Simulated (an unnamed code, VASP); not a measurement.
## VN: VASP beside the unnamed code

The input INCAR:

```
SYSTEM = VN
PREC     = Accurate       ! precision mode
ENCUT    = 600            ! plane-wave cutoff, eV
EDIFF    = 1E-7           ! SCF threshold, eV
ISMEAR   = 0              ! smearing method
SIGMA    = 0.1            ! smearing width, eV
LREAL    = .FALSE.        ! projectors in reciprocal space
LASPH    = .TRUE.         ! aspherical terms in the spheres
NELM     = 120            ! most SCF steps
ALGO     = Normal         ! electronic algorithm
ISIF     = 3              ! what is computed and relaxed
LWAVE    = .FALSE.        ! write WAVECAR
LCHARG   = .FALSE.        ! write CHGCAR
GGA      = CA             ! functional
IBRION   = 2              ! ionic algorithm
NSW      = 100            ! ionic steps
EDIFFG   = -0.05          ! ionic threshold
GGA_COMPAT= .FALSE.      
NELMIN   = 4
```

Contents of KPOINTS:

```
regular mesh
0
G
  8 8 8
  0 0 0
```

File POSCAR:

```
VN
1.0
    0.0000000000      2.0400000000      2.0400000000
    2.0400000000      0.0000000000      2.0400000000
    2.0400000000      2.0400000000      0.0000000000
V N
1 1
Direct
    0.0000000000      0.0000000000      0.0000000000
    0.5000000000      0.5000000000      0.5000000000
```

Input for the unnamed code:

```yaml
crystal:
  lattice:
    - [0.0, 2.04, 2.04]
    - [2.04, 0.0, 2.04]
    - [2.04, 2.04, 0.0]
  atoms:
    - { symbol: V, position: [0.0, 0.0, 0.0] }
    - { symbol: "N", position: [0.5, 0.5, 0.5] }
basis:
  ecutwfc: 420
kpoints:
  mp_grid: { grid: [8, 8, 8] }
hamiltonian:
  xc: lda
  pseudopotentials: { kind: paw, paw: { folder: soft_1 } }
scf:
  occupations: { method: gaussian, width: 0.1 }
output:
  forces: true
  stress: true
  eigenvalues: true
relax:
  adjacent_minimum: "off"
  f_tol: 0.05
  max_steps: 80
  cell: { stress_tol: 0.5 }
```

Alike in both runs: task relaxation of cell and atoms; functional LDA; k mesh 8 × 8 × 8; occupations gaussian, width 0.1 eV; no spin polarisation.

```csv
,VASP,unnamed code
version,VASP 6.6.1,unnamed code
potentials or method,"VASP PAW LDA potentials, release 64 (V_sv, N), cutoff 600 eV","scalar-relativistic, plane waves, PAW"
valence electrons in the cell,18,18
```

The unnamed code gave:

```
gap on the k mesh at the Fermi level, each at its own relaxed structure (eV) : none
relaxed volume (Å³/atom)                                                     : 8.26
relaxed cell length with the largest relative difference (Å)                 : 2.859
```

Problem. Estimate VASP's values.

Solution. gap on the k mesh at the Fermi level, each at its own relaxed structure (eV): none; relaxed volume (Å³/atom): 8.29; relaxed cell length with the largest relative difference (Å): 2.862.

LDA's correlation is that of Perdew and Zunger in VASP and of Perdew and Wang (1992) in the unnamed code. A gap of «none» marks a metal or a gap that the smearing closes.

Noted on VASP's run: too few bands were computed for a metal, which touches its energy and stress.

Run times:

|  | VASP | unnamed code |
| --- | --- | --- |
| wall time | not given | 0.69 s |
| run on | 1 core | 4 threads |
| processor | Intel Xeon 6975P-C (Granite Rapids) | Intel Xeon 6975P-C (Granite Rapids) |
| launch command | `mpirun -np 1 vasp_std > vasp.out` | `dft run input.yaml --threads 4 --pin off --max-ram 11264MiB --backend cpu --events-out ev --progress --plain --runs-dir out` |

Each time is that of a single run on a shared host, so it is rough. The unnamed code's time covers its whole relaxation, of 4 steps. The unnamed code was a development build.
